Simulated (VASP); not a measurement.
# Ga31SiP32 (a cell with a defect) in VASP: single point with PBEsol

Aim: the single point of Ga31SiP32 (a cell with a defect) with PBEsol.

All numbers are computed with VASP 6.6.1; they aren't measurements. Logs are shortened: lines on timing, memory, paths and dates and some standing lists are left out, and cuts for length are marked.

## Step 1: The cell of the first run

The cell holds a defect, 64 atoms: a = 10.877 Å, b = 10.877 Å, c = 10.877 Å, α = 90.00°, β = 90.00°, γ = 90.00°.

## Step 2: Single point, PBEsol

INCAR

```
SYSTEM = Ga31SiP32
  ALGO = Normal
  EDIFF = 1E-6
  ENCUT = 400
  GGA = PS
  GGA_COMPAT = .FALSE.
  ISIF = 2
  ISMEAR = -1
  LASPH = .TRUE.
  LCHARG = .FALSE.
  LREAL = Auto
  LWAVE = .FALSE.
  NBANDS = 322
  NELECT = 566.0
  NELM = 120
  PREC = Accurate
  SIGMA = 0.05
```

KPOINTS

```
k-points
0
G
  1 1 1
  0 0 0
```

POSCAR

```
Ga31SiP32
1.0
   10.8769760000      0.0000000000      0.0000000000
    0.0000000000     10.8769760000      0.0000000000
    0.0000000000      0.0000000000     10.8769760000
Ga Si P
31 1 32
Direct
    0.0000930000      0.9996520000      0.9997220000
    0.0002910000      0.9996230000      0.4995690000
    0.0002920000      0.4994290000      0.9998500000
    0.0000240000      0.4996180000      0.4996330000
    0.4999900000      0.9997020000      0.9998950000
    0.4999820000      0.9997170000      0.4996480000
    0.4999100000      0.4995990000      0.9995100000
    0.2498250000      0.2492640000      0.9994100000
    0.2500020000      0.2495410000      0.4973840000
    0.2498580000      0.7499530000      0.0001870000
    0.2503730000      0.7495110000      0.5023030000
    0.7504950000      0.2494300000      0.0001210000
    0.7501210000      0.2497880000      0.5021350000
    0.7505280000      0.7499940000      0.9996070000
    0.7501290000      0.7497070000      0.4975080000
    0.2497480000      0.9990350000      0.2493190000
    0.2498820000      0.0000380000      0.7502550000
    0.2502260000      0.4971710000      0.2499010000
    0.2501710000      0.5021790000      0.7494820000
    0.7505200000      0.9998660000      0.2495200000
    0.7505310000      0.9995900000      0.7500430000
    0.7498700000      0.5020360000      0.2497540000
    0.7501690000      0.4973860000      0.7498240000
    0.9997140000      0.2491120000      0.2492990000
    0.0005000000      0.2494690000      0.7501950000
    0.0004170000      0.7498730000      0.2495770000
    0.9999650000      0.7500780000      0.7502300000
    0.4978950000      0.2496790000      0.2498450000
    0.5025920000      0.2498140000      0.7495800000
    0.5026370000      0.7493340000      0.2499720000
    0.4978200000      0.7498920000      0.7498620000
    0.5001410000      0.4996030000      0.4999680000
    0.1249800000      0.1243310000      0.1245090000
    0.1258950000      0.1254010000      0.6247330000
    0.1260130000      0.6244190000      0.1256870000
    0.1241280000      0.6246680000      0.6246340000
    0.6250810000      0.1254410000      0.1256160000
    0.6250840000      0.1238350000      0.6245930000
    0.6249760000      0.6244960000      0.1237160000
    0.6213750000      0.6210370000      0.6212010000
    0.3749910000      0.3743840000      0.1239230000
    0.3783980000      0.3779850000      0.6210850000
    0.3752650000      0.8734410000      0.1256140000
    0.3750040000      0.8754080000      0.6248360000
    0.8741150000      0.3746410000      0.1255710000
    0.8757770000      0.3745810000      0.6248220000
    0.8752240000      0.8746150000      0.1246800000
    0.8743150000      0.8738140000      0.6246980000
    0.3747990000      0.1237760000      0.3744010000
    0.3752590000      0.1254630000      0.8737440000
    0.3786040000      0.6208870000      0.3783320000
    0.3749250000      0.6247600000      0.8752500000
    0.8741300000      0.1253310000      0.3747800000
    0.8751640000      0.1246020000      0.8747890000
    0.8755590000      0.6246100000      0.3746030000
    0.8743810000      0.6245240000      0.8739960000
    0.1241550000      0.3743100000      0.3744980000
    0.1260730000      0.3746950000      0.8737230000
    0.1259810000      0.8734300000      0.3748020000
    0.1250850000      0.8746760000      0.8748860000
    0.6215080000      0.3781140000      0.3782770000
    0.6251600000      0.3745500000      0.8753480000
    0.6251040000      0.8752480000      0.3746960000
    0.6251660000      0.8739020000      0.8739490000
```

Potentials or basis: VASP PAW PBE potentials, release 64 (Ga_d, Si, P).

Launch:

```console
$ cat potpaw_PBE.64/Ga_d/POTCAR potpaw_PBE.64/Si/POTCAR potpaw_PBE.64/P/POTCAR > POTCAR
$ mpirun -np 1 vasp_gam > vasp.out
```

OUTCAR:

```text
SYSTEM = Ga31SiP32
   EDIFF = 1E-6
   ENCUT = 400
   GGA = PS
   ISIF = 2
   ISMEAR = -1
   LASPH = .TRUE.
   LREAL = Auto
   NELECT = 566.0
   NELM = 120
   PREC = Accurate

 ion  position               nearest neighbor table
   1  0.000  1.000  1.000-  33 2.35  60 2.35  54 2.35  47 2.35
   2  0.000  1.000  0.500-  34 2.36  59 2.37  53 2.37  48 2.37
   3  0.000  0.499  1.000-  35 2.36  58 2.37  45 2.37  56 2.37
   4  0.000  0.500  0.500-  36 2.35  46 2.35  55 2.35  57 2.35
   5  0.500  1.000  1.000-  37 2.36  50 2.37  43 2.37  64 2.37
   6  0.500  1.000  0.500-  38 2.35  44 2.35  49 2.35  63 2.35
[... 56 lines left out ...]
  63  0.625  0.875  0.375-  30 2.34  15 2.34   6 2.35  20 2.36
  64  0.625  0.874  0.874-  14 2.35  21 2.35  31 2.36   5 2.37

  LATTYP: Found a simple cubic cell.
 ALAT       =    10.8769760000

  Lattice vectors:

 A1 = (  10.8769760000,   0.0000000000,   0.0000000000)
 A2 = (   0.0000000000,  10.8769760000,   0.0000000000)
 A3 = (   0.0000000000,   0.0000000000,  10.8769760000)

Analysis of symmetry for initial positions (statically):
=====================================================================
 Subroutine PRICEL returns:
 Original cell was already a primitive cell.

 Routine SETGRP: Setting up the symmetry group for a
 simple cubic supercell.

 Subroutine GETGRP returns: Found  1 space group operations
 (whereof  1 operations were pure point group operations)
 out of a pool of 48 trial point group operations.

The static configuration has the point symmetry C_1 .

Analysis of symmetry for dynamics (positions and initial velocities):
=====================================================================
 Subroutine PRICEL returns:
 Original cell was already a primitive cell.

 Routine SETGRP: Setting up the symmetry group for a
 simple cubic supercell.

 Subroutine GETGRP returns: Found  1 space group operations
 (whereof  1 operations were pure point group operations)
 out of a pool of 48 trial point group operations.

The dynamic configuration has the point symmetry C_1 .

 Subroutine INISYM returns: Found  1 space group operations
 (whereof  1 operations are pure point group operations),
 and found     1 'primitive' translations

----------------------------------------------------------------------------------------

                                     Primitive cell

  volume of cell :    1286.8399

  direct lattice vectors                    reciprocal lattice vectors
    10.876976000  0.000000000  0.000000000     0.091937318  0.000000000  0.000000000
     0.000000000 10.876976000  0.000000000     0.000000000  0.091937318  0.000000000
     0.000000000  0.000000000 10.876976000     0.000000000  0.000000000  0.091937318

  length of vectors
    10.876976000 10.876976000 10.876976000     0.091937318  0.091937318  0.091937318

  position of ions in fractional coordinates (direct lattice)
     0.000093000  0.999652000  0.999722000
     0.000291000  0.999623000  0.499569000
     0.000292000  0.499429000  0.999850000
     0.000024000  0.499618000  0.499633000
     0.499990000  0.999702000  0.999895000
     0.499982000  0.999717000  0.499648000
[... 56 lines left out ...]
     0.625104000  0.875248000  0.374696000
     0.625166000  0.873902000  0.873949000

  ion indices of the primitive-cell ions
   primitive index   ion index
                 1           1
                 2           2
                 3           3
                 4           4
                 5           5
                 6           6
[... 56 lines left out ...]
                63          63
                64          64

----------------------------------------------------------------------------------------

 KPOINTS: k-points

Automatic generation of k-mesh.
 Grid dimensions read from file:
 generate k-points for:    1    1    1

 Generating k-lattice:

  Cartesian coordinates                     Fractional coordinates (reciprocal lattice)
     0.091937318  0.000000000  0.000000000     1.000000000  0.000000000  0.000000000
     0.000000000  0.091937318  0.000000000     0.000000000  1.000000000  0.000000000
     0.000000000  0.000000000  0.091937318     0.000000000  0.000000000  1.000000000

  Length of vectors
     0.091937318  0.091937318  0.091937318

  Shift w.r.t. Gamma in fractional coordinates (k-lattice)
     0.000000000  0.000000000  0.000000000

 Subroutine IBZKPT returns following result:
 ===========================================

 Found      1 irreducible k-points:

 Following reciprocal coordinates:
            Coordinates               Weight
  0.000000  0.000000  0.000000      1.000000
   k-points           NKPTS =      1   k-points in BZ     NKDIM =      1   number of bands    NBANDS=    322
   number of dos      NEDOS =    301   number of ions     NIONS =     64
   total plane-waves  NPLWV = 373248
   dimension x,y,z NGX =    72 NGY =   72 NGZ =   72
   dimension x,y,z NGXF=   144 NGYF=  144 NGZF=  144
   ions per type =              31   1  32
   NGX,Y,Z   is equivalent  to a cutoff of  11.00, 11.00, 11.00 a.u.
   NGXF,Y,Z  is equivalent  to a cutoff of  22.01, 22.01, 22.01 a.u.
 SYSTEM =  Ga31SiP32
   PREC   = accura    normal or accurate (medium, high low for compatibility)
   ISTART =      0    job   : 0-new  1-cont  2-samecut
   ICHARG =      2    charge: 1-file 2-atom 10-const
   ISPIN  =      1    spin polarized calculation?
   LNONCOLLINEAR =      F non collinear calculations
   LSORBIT =      F    spin-orbit coupling
   LASPH  =      T    aspherical Exc in radial PAW
   ENCUT  =  400.0 eV  29.40 Ry    5.42 a.u.  17.74 17.74 17.74*2*pi/ulx,y,z
   NELM   =    120;   NELMIN=  2; NELMDL= -5     # of ELM steps
   EDIFF  = 0.1E-05   stopping-criterion for ELM
   LREAL  =      T    real-space projection
   EDIFFG = 0.1E-04   stopping-criterion for IOM
   NSW    =      0    number of steps for IOM
   IBRION =     -1    ionic relax: 0-MD 1-quasi-New 2-CG
   NFREE  =      0    steps in history (QN), initial steepest desc. (CG)
   ISIF   =      2    stress and relaxation
   ISYM   =      2    0-nonsym 1-usesym 2-fastsym
   POTIM  = 0.5000    time-step for ionic-motion
   TEBEG  =    0.0;   TEEND  =   0.0 temperature during run
   PSTRESS=    0.0 pullay stress
   NELECT =     566.0000    total number of electrons
   NUPDOWN=      -1.0000    fix difference up-down
   EMIN   =  10.00;   EMAX   =-10.00  energy-range for DOS
   EFERMI =   0.00;   METHOD = LEGACY
   ISMEAR =    -1;   SIGMA  =   0.05  broadening in eV -4-tet -1-fermi 0-gaus
   EFERMI_NEDOS =   21; number of points for ismear=-14 and -15
   IALGO  =     38    algorithm
   IMIX   =      4    mixing-type and parameters
     AMIX     =   0.40;   BMIX     =  1.00
     AMIX_MAG =   1.60;   BMIX_MAG =  1.00
  volume/ion in A,a.u.               =      20.11       135.69
  Fermi-wavevector in a.u.,A,eV,Ry     =   1.245008  2.352724 21.089641  1.550045
  Thomas-Fermi vector in A             =   2.379249
   LORBIT       =      0    0 simple, 1 ext, 2 COOP (PROOUT), +10 PAW based schemes
   GGA     = PS    functional components
   LHFCALC =     F    Hartree Fock is set to
   AEXX    =    0.0000 exact exchange contribution
   IVDW    =     0    specifies the selected vdW correction
   LEPSILON=     F    determine dielectric tensor
   LRPA    =     F    only Hartree local field effects (RPA)
 non-spin polarized calculation
  energy-cutoff  :      400.00
  volume of cell :     1286.84
 maximum number of plane-waves:     11720
 NGX is ok and might be reduce to    70
   NGX = 35   NGY = 35   NGZ = 35

 number of electron     565.9999493 magnetization

 Free energy of the ion-electron system (eV)
  ---------------------------------------------------
  ext. energy  EPLUGINS =         0.00000000
  ---------------------------------------------------
  free energy    TOTEN  =      -319.42105264 eV

  energy without entropy =     -319.42104308  energy(sigma->0) =     -319.42104786

 E-fermi :   5.3661     XC(G=0): -10.0023

 val. band max:        4.6818991914   @ k =   0.0000   0.0000   0.0000
 cond. band min:       6.0619986728   @ k =   0.0000   0.0000   0.0000
 fundamental gap:      1.3800994814
 Fermi energy:         5.3661089061

 k-point     1 :       0.0000    0.0000    0.0000
  band No.  band energies     occupation
      1     -10.0228      2.00000
      2     -10.0193      2.00000
      3     -10.0192      2.00000
      4     -10.0190      2.00000
      5     -10.0032      2.00000
      6     -10.0028      2.00000
[... 287 lines left out ...]
    294       6.4945      0.00000
    295       6.6987      0.00000
 [bands above 295 left out]

------------------------ aborting loop because EDIFF is reached ----------------------------------------

  FORCE on cell =-STRESS in cart. coord.  units (eV):
  Direction    XX          YY          ZZ          XY          YZ          ZX
  --------------------------------------------------------------------------------------
  -------------------------------------------------------------------------------------
  Total       -9.7350053     -9.7384283     -9.7376823      0.2510212      0.2372685      0.2687568
  in kB      -12.1205482    -12.1248101    -12.1238812      0.3125335      0.2954107      0.3346151
  external PRESSURE =     -12.1230798 kB  Pullay stress =       0.0000000 kB

 VOLUME and BASIS-vectors are now :
 -----------------------------------------------------------------------------
  energy-cutoff  :      400.00
  volume of cell :     1286.84
      direct lattice vectors                 reciprocal lattice vectors
    10.876976000  0.000000000  0.000000000     0.091937318  0.000000000  0.000000000
     0.000000000 10.876976000  0.000000000     0.000000000  0.091937318  0.000000000
     0.000000000  0.000000000 10.876976000     0.000000000  0.000000000  0.091937318

 POSITION                                       TOTAL-FORCE (eV/Angst)
 -----------------------------------------------------------------------------------
      0.00101     10.87319     10.87395        -0.009895     -0.013508     -0.009716
      0.00317     10.87288      5.43380        -0.011873     -0.011951      0.007833
      0.00318      5.43228     10.87534        -0.009430      0.004895     -0.008745
      0.00026      5.43433      5.43450        -0.009057     -0.013262     -0.011961
      5.43838     10.87373     10.87583         0.008690     -0.012572     -0.010875
      5.43829     10.87390      5.43466        -0.007578     -0.011165     -0.011868
[... 56 lines left out ...]
      6.79924      9.52005      4.07556         0.007345      0.003257      0.006996
      6.79992      9.50541      9.50592        -0.010883      0.006051      0.006146
 -----------------------------------------------------------------------------------
    total drift:                                0.006978     -0.029398     -0.020147

  FREE ENERGIE OF THE ION-ELECTRON SYSTEM (eV)
  ---------------------------------------------------
  free  energy   TOTEN  =      -319.4210526392 eV

  energy  without entropy=     -319.4210430780  energy(sigma->0) =     -319.42104786
```

Run time: 8 min. Hardware: 1 thread of AMD EPYC 7R43 (Zen 3), shared host; peak memory 0.72 GiB.

What came out:

```
Free energy   : -319.4211 eV
Largest force : 0.137 eV/Å
```

Forces on the atoms (eV/Å):
```
Ga  -0.010 -0.014 -0.010
Ga  -0.012 -0.012  0.008
Ga  -0.009  0.005 -0.009
Ga  -0.009 -0.013 -0.012
Ga   0.009 -0.013 -0.011
Ga  -0.008 -0.011 -0.012
Ga  -0.007 -0.013 -0.005
Ga  -0.012 -0.016 -0.014
Ga  -0.024 -0.025 -0.028
Ga  -0.017 -0.013 -0.008
Ga  -0.037  0.011  0.000
Ga  -0.012 -0.021 -0.011
Ga   0.011 -0.033  0.006
Ga  -0.005 -0.007 -0.023
Ga   0.006  0.005 -0.014
Ga  -0.012 -0.009 -0.012
Ga  -0.018 -0.010 -0.014
Ga  -0.029 -0.026 -0.028
Ga  -0.032  0.000  0.015
Ga  -0.013 -0.008 -0.019
Ga  -0.007 -0.024 -0.005
Ga   0.015  0.003 -0.030
Ga   0.008 -0.013  0.007
Ga  -0.012 -0.011 -0.011
Ga  -0.008 -0.020 -0.014
Ga  -0.005 -0.012 -0.022
Ga  -0.021 -0.008 -0.009
Ga  -0.031 -0.028 -0.028
Ga   0.000 -0.035  0.012
Ga   0.000  0.015 -0.034
Ga  -0.014  0.004  0.007
Si  -0.020 -0.018 -0.025
P    0.010  0.014  0.011
P    0.006  0.008 -0.009
P    0.003 -0.007  0.006
P    0.027  0.007  0.009
P   -0.009  0.006  0.008
P    0.007  0.024  0.010
P    0.009  0.012  0.027
P   -0.044 -0.049 -0.048
P    0.013  0.017  0.021
P    0.089  0.084 -0.061
P    0.024  0.018  0.015
P    0.010  0.002  0.006
P    0.014  0.025  0.016
P    0.002  0.007  0.006
P    0.009  0.009  0.012
P    0.006  0.005 -0.009
P    0.015  0.020  0.018
P    0.023  0.018  0.017
P    0.082 -0.061  0.081
P    0.007  0.007  0.004
P    0.015  0.019  0.025
P    0.008  0.013  0.009
P    0.005  0.009  0.009
P    0.002 -0.007  0.004
P    0.023  0.018  0.017
P    0.013  0.025  0.015
P    0.017  0.019  0.025
P    0.010  0.009  0.008
P   -0.064  0.080  0.081
P    0.006  0.007  0.004
P    0.007  0.003  0.007
P   -0.011  0.006  0.006
```

Levels at points of the mesh, in eV from the Fermi level:
| k point | band 281 | band 282 | band 283 | band 284 | band 285 | band 286 |
| --- | --- | --- | --- | --- | --- | --- |
| (0.00, 0.00, 0.00) | -0.69 | -0.68 | -0.68 | 0.70 | 0.70 | 0.70 |

Caveat: the k points lie up to 0.58 Å⁻¹ apart; the cell carries a net charge on a neutralising background, which shifts energy and pressure; the cell is charged against a uniform background, so pressure and absolute levels hang on convention; the PAW data sets were made with another functional, which shifts forces and pressure a little.
